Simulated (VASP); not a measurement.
# Al4C in VASP: relaxation of the atoms with PBE

Aim: the relaxation of the atoms of Al4C with PBE.

Everything below comes from runs of VASP 6.6.1. Logs are shortened: lines on timing, memory, paths and dates and some standing lists are left out, and cuts for length are marked.

## 1. The cell of the first run

The cell holds a slab with vacuum, 5 atoms: a = 2.857 Å, b = 4.040 Å, c = 19.743 Å, α = 90.00°, β = 90.00°, γ = 90.00°.

## 2. Relaxation of the atoms, PBE

File INCAR:

```
PREC     = Accurate       # precision mode
ENCUT    = 520            # plane-wave cutoff, eV
EDIFF    = 1E-7           # SCF threshold, eV
ISMEAR   = 0              # smearing method
SIGMA    = 0.1            # smearing width, eV
LREAL    = F              # projectors in reciprocal space
LASPH    = T              # aspherical terms in the spheres
NELM     = 120            # most SCF steps
ALGO     = Normal         # electronic algorithm
ISIF     = 2              # what is computed and relaxed
LWAVE    = F              # write WAVECAR
LCHARG   = F              # write CHGCAR
LDIPOL   = T            
IDIPOL   = 3            
DIPOL    = 0.5 0.5 0.350
GGA      = PE             # functional
IBRION   = 2              # ionic algorithm
NSW      = 36             # ionic steps
EDIFFG   = -0.025         # ionic threshold
GGA_COMPAT= F            
NELMIN   = 4            
NELMDL   = -8
```

File KPOINTS:

```
Automatic mesh
0
Gamma
  9 7 1
```

File POSCAR:

```
Al4C
1.0
    2.8567582919      0.0000000000      0.0000000000
    0.0000000000      4.0400663209      0.0000000000
    0.0000000000      0.0000000000     19.7432786534
Al C
4 1
Selective dynamics
Direct
    0.5000000000      0.5000000000      0.2026005949  F F F
    0.0000000000      0.0000000000      0.2749482111  F F F
    0.5000000000      0.5000000000      0.3495466412  F F F
    0.0000000000      0.0000000000      0.4175232897  F F F
    0.1666666667      0.2000000000      0.5049040611  F F T
```

Potentials or basis: VASP PAW PBE potentials, release 64 (Al, C).

Command:

```console
cat potpaw_PBE.64/Al/POTCAR potpaw_PBE.64/C/POTCAR > POTCAR
mpirun -np 1 vasp_std > vasp.out
```

OUTCAR:

```text
PREC = Accurate
   ENCUT = 520
   EDIFF = 1E-7
   ISMEAR = 0
   LREAL = F
   LASPH = T
   NELM = 120
   ISIF = 2
   GGA = PE
   IBRION = 2
   NSW = 36
   EDIFFG = -0.025
   NELMIN = 4
   NELMDL = -8

 ion  position               nearest neighbor table
   1  0.500  0.500  0.203-   2 2.86   2 2.86   2 2.86   2 2.86   3 2.90
   2  0.000  0.000  0.275-   4 2.81   1 2.86   1 2.86   1 2.86   1 2.86   3 2.88   3 2.88   3 2.88
                             3 2.88
   3  0.500  0.500  0.350-   4 2.81   4 2.81   4 2.81   4 2.81   2 2.88   2 2.88   2 2.88   2 2.88
                             1 2.90
   4  0.000  0.000  0.418-   5 1.96   3 2.81   3 2.81   3 2.81   3 2.81   2 2.81
   5  0.167  0.200  0.505-   4 1.96

  LATTYP: Found a simple orthorhombic cell.
 ALAT       =     2.8567582919
 B/A-ratio  =     1.4142135624
 C/A-ratio  =     6.9110777448

  Lattice vectors:

 A1 = (   2.8567582919,   0.0000000000,   0.0000000000)
 A2 = (   0.0000000000,   4.0400663209,   0.0000000000)
 A3 = (   0.0000000000,   0.0000000000,  19.7432786534)

Analysis of symmetry for initial positions (statically):
=====================================================================
 Subroutine PRICEL returns:
 Original cell was already a primitive cell.

 Routine SETGRP: Setting up the symmetry group for a
 simple orthorhombic supercell.

 Subroutine GETGRP returns: Found  1 space group operations
 (whereof  1 operations were pure point group operations)
 out of a pool of  8 trial point group operations.

The static configuration has the point symmetry C_1 .

Analysis of symmetry for dynamics (positions and initial velocities):
=====================================================================
 Subroutine PRICEL returns:
 Original cell was already a primitive cell.

 Routine SETGRP: Setting up the symmetry group for a
 simple orthorhombic supercell.

 Subroutine GETGRP returns: Found  1 space group operations
 (whereof  1 operations were pure point group operations)
 out of a pool of  8 trial point group operations.

The dynamic configuration has the point symmetry C_1 .

Analysis of constrained symmetry for selective dynamics:
=====================================================================
 Subroutine PRICEL returns:
 Original cell was already a primitive cell.

 Routine SETGRP: Setting up the symmetry group for a
 simple orthorhombic supercell.

 Subroutine GETGRP returns: Found  1 space group operations
 (whereof  1 operations were pure point group operations)
 out of a pool of  8 trial point group operations.

The constrained configuration has the point symmetry C_1 .

 Subroutine INISYM returns: Found  1 space group operations
 (whereof  1 operations are pure point group operations),
 and found     1 'primitive' translations

----------------------------------------------------------------------------------------

                                     Primitive cell

  volume of cell :     227.8669

  direct lattice vectors                    reciprocal lattice vectors
     2.856758292  0.000000000  0.000000000     0.350047116  0.000000000  0.000000000
     0.000000000  4.040066321  0.000000000     0.000000000  0.247520689  0.000000000
     0.000000000  0.000000000 19.743278653     0.000000000  0.000000000  0.050650149

  length of vectors
     2.856758292  4.040066321 19.743278653     0.350047116  0.247520689  0.050650149

  position of ions in fractional coordinates (direct lattice)
     0.500000000  0.500000000  0.202600595
     0.000000000  0.000000000  0.274948211
     0.500000000  0.500000000  0.349546641
     0.000000000  0.000000000  0.417523290
     0.166666667  0.200000000  0.504904061

  ion indices of the primitive-cell ions
   primitive index   ion index
                 1           1
                 2           2
                 3           3
                 4           4
                 5           5

----------------------------------------------------------------------------------------

 KPOINTS: Automatic mesh

Automatic generation of k-mesh.
 Grid dimensions read from file:
 generate k-points for:    9    7    1

 Generating k-lattice:

  Cartesian coordinates                     Fractional coordinates (reciprocal lattice)
     0.038894124  0.000000000  0.000000000     0.111111111  0.000000000  0.000000000
     0.000000000  0.035360098  0.000000000     0.000000000  0.142857143  0.000000000
     0.000000000  0.000000000  0.050650149     0.000000000  0.000000000  1.000000000

  Length of vectors
     0.038894124  0.035360098  0.050650149

  Shift w.r.t. Gamma in fractional coordinates (k-lattice)
     0.000000000  0.000000000  0.000000000

 Subroutine IBZKPT returns following result:
 ===========================================

 Found     32 irreducible k-points:

 Following reciprocal coordinates:
            Coordinates               Weight
  0.000000  0.000000  0.000000      1.000000
  0.111111  0.000000  0.000000      2.000000
  0.222222  0.000000  0.000000      2.000000
  0.333333  0.000000  0.000000      2.000000
  0.444444  0.000000  0.000000      2.000000
  0.000000  0.142857  0.000000      2.000000
[... 16 lines left out ...]
  0.444444 -0.285714  0.000000      2.000000
  0.000000  0.428571  0.000000      2.000000
 [... further k-points ...]
   k-points           NKPTS =     32   k-points in BZ     NKDIM =     32   number of bands    NBANDS=     12
   number of dos      NEDOS =    301   number of ions     NIONS =      5
   total plane-waves  NPLWV = 108000
   dimension x,y,z NGX =    24 NGY =   30 NGZ =  150
   dimension x,y,z NGXF=    48 NGYF=   60 NGZF=  300
   ions per type =               4   1
   NGX,Y,Z   is equivalent  to a cutoff of  13.97, 12.34, 12.63 a.u.
   NGXF,Y,Z  is equivalent  to a cutoff of  27.93, 24.69, 25.26 a.u.
 SYSTEM =  unknown system
   PREC   = accura    normal or accurate (medium, high low for compatibility)
   ISTART =      0    job   : 0-new  1-cont  2-samecut
   ICHARG =      2    charge: 1-file 2-atom 10-const
   ISPIN  =      1    spin polarized calculation?
   LNONCOLLINEAR =      F non collinear calculations
   LSORBIT =      F    spin-orbit coupling
   LASPH  =      T    aspherical Exc in radial PAW
   ENCUT  =  520.0 eV  38.22 Ry    6.18 a.u.   5.31  7.51 36.71*2*pi/ulx,y,z
   NELM   =    120;   NELMIN=  4; NELMDL= -8     # of ELM steps
   EDIFF  = 0.1E-06   stopping-criterion for ELM
   LREAL  =      F    real-space projection
   EDIFFG = -.3E-01   stopping-criterion for IOM
   NSW    =     36    number of steps for IOM
   IBRION =      2    ionic relax: 0-MD 1-quasi-New 2-CG
   NFREE  =      1    steps in history (QN), initial steepest desc. (CG)
   ISIF   =      2    stress and relaxation
   ISYM   =      2    0-nonsym 1-usesym 2-fastsym
   POTIM  = 0.5000    time-step for ionic-motion
   TEBEG  =    0.0;   TEEND  =   0.0 temperature during run
   PSTRESS=    0.0 pullay stress
   NELECT =      16.0000    total number of electrons
   NUPDOWN=      -1.0000    fix difference up-down
   EMIN   =  10.00;   EMAX   =-10.00  energy-range for DOS
   EFERMI =   0.00;   METHOD = LEGACY
   ISMEAR =     0;   SIGMA  =   0.10  broadening in eV -4-tet -1-fermi 0-gaus
   EFERMI_NEDOS =   21; number of points for ismear=-14 and -15
   IALGO  =     38    algorithm
   IMIX   =      4    mixing-type and parameters
     AMIX     =   0.40;   BMIX     =  1.00
     AMIX_MAG =   1.60;   BMIX_MAG =  1.00
  volume/ion in A,a.u.               =      45.57       307.54
  Fermi-wavevector in a.u.,A,eV,Ry     =   0.675390  1.276301  6.206314  0.456151
  Thomas-Fermi vector in A             =   1.752391
   LORBIT       =      0    0 simple, 1 ext, 2 COOP (PROOUT), +10 PAW based schemes
   GGA     = PE    functional components
   LHFCALC =     F    Hartree Fock is set to
   AEXX    =    0.0000 exact exchange contribution
   IVDW    =     0    specifies the selected vdW correction
   LEPSILON=     F    determine dielectric tensor
   LRPA    =     F    only Hartree local field effects (RPA)
 conjugate gradient relaxation of ions
 non-spin polarized calculation
 Gauss-broadening in eV      SIGMA  =   0.10
  energy-cutoff  :      520.00
  volume of cell :      227.87
 maximum number of plane-waves:      6163
 NGX is ok and might be reduce to    24
   NGX = 11   NGY = 15   NGZ = 73

--------------------------------------- Ionic step        1  -------------------------------------------

 number of electron      16.0000000 magnetization

 Free energy of the ion-electron system (eV)
  ---------------------------------------------------
  ext. energy  EPLUGINS =         0.00000000
  ---------------------------------------------------
  free energy    TOTEN  =       -17.66250208 eV

  energy without entropy =      -17.64644969  energy(sigma->0) =      -17.65447588

------------------------ aborting loop because EDIFF is reached ----------------------------------------

  FORCE on cell =-STRESS in cart. coord.  units (eV):
  Direction    XX          YY          ZZ          XY          YZ          ZX
  --------------------------------------------------------------------------------------
  -------------------------------------------------------------------------------------
  Total       -4.0454705     -0.7530207     -1.3275394      0.1921849      0.1356787      1.0137328
  in kB      -28.4445030     -5.2946378     -9.3341923      1.3512904      0.9539841      7.1277557
  external PRESSURE =     -14.3577777 kB  Pullay stress =       0.0000000 kB
[... 65 lines left out ...]
--------------------------------------- Ionic step        3  -------------------------------------------

 number of electron      16.0000000 magnetization

 dipolmoment           0.000000      0.000000      0.184650 electrons x Angstroem

 Free energy of the ion-electron system (eV)
  ---------------------------------------------------
  ext. energy  EPLUGINS =         0.00000000
  ---------------------------------------------------
  free energy    TOTEN  =       -17.66706489 eV

  energy without entropy =      -17.65104480  energy(sigma->0) =      -17.65905484

 E-fermi :  -1.1597     XC(G=0):  -4.4991

 val. band max:       -1.1826715795   @ k =   0.3333   0.0000   0.0000
 cond. band min:      -1.1520254940   @ k =   0.1111   0.0000   0.0000
 fundamental gap:      0.0306460855
 Fermi energy:        -1.1597197714

 k-point     1 :       0.0000    0.0000    0.0000
  band No.  band energies     occupation
      1     -11.7635      2.00000
      2     -10.7947      2.00000
      3      -8.4090      2.00000
      4      -4.9787      2.00000
      5      -3.2375      2.00000
      6      -2.4875      2.00000
      7      -1.7926      2.00000
      8      -1.3233      1.97931
      9      -0.9444      0.00233
     10       0.0700      0.00000
     11       1.2159      0.00000
     12       1.5137      0.00000
[... 331 lines left out ...]
 k-point    24 :       0.0000    0.4286    0.0000
  band No.  band energies     occupation
      1     -11.1159      2.00000
      2      -9.5517      2.00000
      3      -8.3776      2.00000
      4      -7.0447      2.00000
      5      -5.8674      2.00000
      6      -3.8565      2.00000
      7      -3.0564      2.00000
      8      -1.5982      2.00000
      9      -0.6823      0.00000
     10       1.1328      0.00000
     11       1.4948      0.00000
     12       2.6107      0.00000

 [... further k-points ...]

------------------------ aborting loop because EDIFF is reached ----------------------------------------

 vacuum level on the upper side and lower side of the slab       (xc-potential included)         1.299        -1.524

  FORCE on cell =-STRESS in cart. coord.  units (eV):
  Direction    XX          YY          ZZ          XY          YZ          ZX
  --------------------------------------------------------------------------------------
  -------------------------------------------------------------------------------------
  Total       -3.9128929     -0.6517282     -0.8579979      0.2718900      0.4231976      1.2007817
  in kB      -27.5123243     -4.5824295     -6.0327532      1.9117122      2.9755857      8.4429334
  external PRESSURE =     -12.7091690 kB  Pullay stress =       0.0000000 kB
[... 20 lines left out ...]
  FREE ENERGIE OF THE ION-ELECTRON SYSTEM (eV)
  ---------------------------------------------------
  free  energy   TOTEN  =       -17.6670648874 eV

  energy  without entropy=      -17.6510448022  energy(sigma->0) =      -17.65905484

 reached required accuracy - stopping structural energy minimisation

 vacuum level on the upper side and lower side of the slab         5.650         2.739
```

Run time: 11 min. Hardware: 1 thread of Intel Xeon 8259CL, shared host; peak memory 0.37 GiB.

Results:

```yaml
Free_energy: -17.6671 eV
Energy_gained_by_relaxing: 0.9 meV/atom
Ionic_steps: 3
Band_gap_on_the_k_mesh: zero (bands 8 and 9 overlap by 0.99 eV)
```

The path:
| step | energy change (eV) | largest force on free atoms (eV/Å) | pressure (GPa) |
| --- | --- | --- | --- |
| 1 | 0.0000 | 0.2782 | -1.44 |
| 2 | -0.0030 | 0.1661 | -1.37 |
| 3 | -0.0046 | 0.0032 | -1.27 |

Final structure:
```xyz
5
Lattice="2.8568 0.0000 0.0000 0.0000 4.0401 0.0000 0.0000 0.0000 19.7433" Properties=species:S:1:pos:R:3 pbc="T T T"
Al    1.4284    2.0200    4.0000
Al    0.0000    0.0000    5.4284
Al    1.4284    2.0200    6.9012
Al    0.0000    0.0000    8.2433
C     0.4761    0.8080    9.9367
```

Levels at points of the mesh, in eV from the Fermi level:
```
           k point  band 6  band 7  band 8  band 9  band 10  band 11
(0.00, 0.00, 0.00)   -1.33   -0.63   -0.16    0.22     1.23     2.38
```

The gap in the log of VASP goes by the Fermi energy; the results here count the filled bands.